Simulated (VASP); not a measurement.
Wanted: the native input for a VASP 6.6.1 run.

```yaml
Task: single point
Functional: PBEsol
Potentials_or_basis: VASP PAW PBE potentials, release 64 (Si, Ge_d)
Cutoff: 520 eV
k_mesh: 1 × 1 × 1, shifted
Occupations: fermi-dirac, width 0.05 eV
Spin: no spin polarisation
Dipole_correction: no
Further_INCAR_settings: LREAL = Auto; ALGO = Normal; EDIFF = 1e-07; NBANDS = 246; ISYM = 0
```

The structure of Si3Ge lies in POSCAR:

```
Si3Ge
1.0
   10.9728664404      0.0000000000      0.0000000000
    0.0000000000     10.9728664404      0.0000000000
    0.0000000000      0.0000000000     10.9728664404
Si Ge
48 16
Direct
    0.0004880000      0.0000780000      0.0003040000
    0.0004140000      0.9979580000      0.4959590000
    0.9985330000      0.4975180000      0.9984160000
    0.0002280000      0.5010070000      0.5004900000
    0.5005250000      0.5039420000      0.4997250000
    0.1239810000      0.1260970000      0.1231850000
    0.1254740000      0.6243500000      0.6255130000
    0.6263280000      0.1284110000      0.1252580000
    0.6242690000      0.1264090000      0.6274720000
    0.6255250000      0.6243800000      0.6249260000
    0.2484940000      0.2504080000      0.9994140000
    0.2511010000      0.7507380000      0.9989020000
    0.2486690000      0.7482120000      0.4998480000
    0.7508320000      0.2511210000      0.0008190000
    0.7550640000      0.7491220000      0.9996590000
    0.7478410000      0.7464570000      0.4980900000
    0.3721880000      0.3727920000      0.1260090000
    0.3743550000      0.8720330000      0.1255490000
    0.3740310000      0.8709720000      0.6241870000
    0.8758570000      0.3749230000      0.1248990000
    0.8772950000      0.3785210000      0.6279060000
    0.8774820000      0.8744150000      0.1238160000
    0.2510830000      0.4985610000      0.2515000000
    0.2473660000      0.5013610000      0.7519360000
    0.7546700000      0.4998570000      0.2501940000
    0.7498660000      0.5006180000      0.7499180000
    0.3768450000      0.1252120000      0.3723980000
    0.3753120000      0.1283300000      0.8763540000
    0.3742520000      0.6252730000      0.3754770000
    0.3727020000      0.6261760000      0.8729410000
    0.8791460000      0.1249670000      0.3742470000
    0.8775330000      0.1279610000      0.8787820000
    0.8756380000      0.6248640000      0.3758420000
    0.8762020000      0.6233900000      0.8745740000
    0.0004370000      0.2503510000      0.2483310000
    0.9986730000      0.2527730000      0.7526520000
    0.9987150000      0.7504010000      0.2513130000
    0.0019850000      0.7473490000      0.7511440000
    0.4984450000      0.2489390000      0.2471720000
    0.5017100000      0.2496780000      0.7521920000
    0.4981110000      0.7503480000      0.2516260000
    0.4979020000      0.7463810000      0.7468470000
    0.1225490000      0.3773480000      0.3729870000
    0.1250530000      0.3753840000      0.8756980000
    0.1240530000      0.8722220000      0.3758850000
    0.1234770000      0.8732140000      0.8774740000
    0.6278950000      0.3735510000      0.8737980000
    0.6247530000      0.8717670000      0.3750000000
    0.4991330000      0.0012520000      0.0027810000
    0.5004500000      0.9991850000      0.5006720000
    0.4981630000      0.4980180000      0.9980880000
    0.1211390000      0.1244460000      0.6248980000
    0.1251900000      0.6243630000      0.1249110000
    0.6279090000      0.6263030000      0.1268340000
    0.2499870000      0.2512450000      0.4965210000
    0.7529360000      0.2495360000      0.5021810000
    0.3771090000      0.3781870000      0.6276740000
    0.8763890000      0.8721790000      0.6223590000
    0.2486830000      0.9986770000      0.2496320000
    0.2512100000      0.9977760000      0.7525180000
    0.7504850000      0.9996520000      0.2497370000
    0.7519160000      0.0029550000      0.7512810000
    0.6240400000      0.3764800000      0.3730160000
    0.6245470000      0.8708420000      0.8745870000
```

The input as run:

INCAR

```
SYSTEM = Si3Ge
PREC     = Accurate       ! precision mode
ENCUT    = 520            ! plane-wave cutoff, eV
EDIFF    = 1E-7           ! SCF threshold, eV
ISMEAR   = -1             ! smearing method
SIGMA    = 0.05           ! smearing width, eV
LREAL    = Auto         
LASPH    = .True.         ! aspherical terms in the spheres
NELM     = 80             ! most SCF steps
ALGO     = Normal         ! electronic algorithm
ISIF     = 2              ! what is computed and relaxed
LWAVE    = .False.        ! write WAVECAR
LCHARG   = .False.        ! write CHGCAR
GGA      = PS             ! functional
NBANDS   = 246            ! bands
ISYM     = 0
```

KPOINTS

```
Automatic mesh
0
Gamma
  1 1 1
  0.25 0.25 0.25
```

Potentials or basis: VASP PAW PBE potentials, release 64 (Si, Ge_d).

Launch:

```bash
$ cat potpaw_PBE.64/Si/POTCAR potpaw_PBE.64/Ge_d/POTCAR > POTCAR
$ mpirun -np 1 vasp_std > vasp.out
```

Results of the run:

```yaml
Pressure: 0.0 GPa
Largest_force: 0.077 eV/Å
Band_gap_on_the_k_mesh: 0.98 eV
```

Caveat: the PAW data sets were made with another functional, which shifts forces and pressure a little; a shifted mesh leaves out Γ, where band edges can lie.

Wall time 44 min on 1 thread of Intel(R) Xeon(R) Platinum 8259CL CPU @ 2.50GHz (Skylake/Cascade Lake) (shared host), peak memory 1.6 GiB.
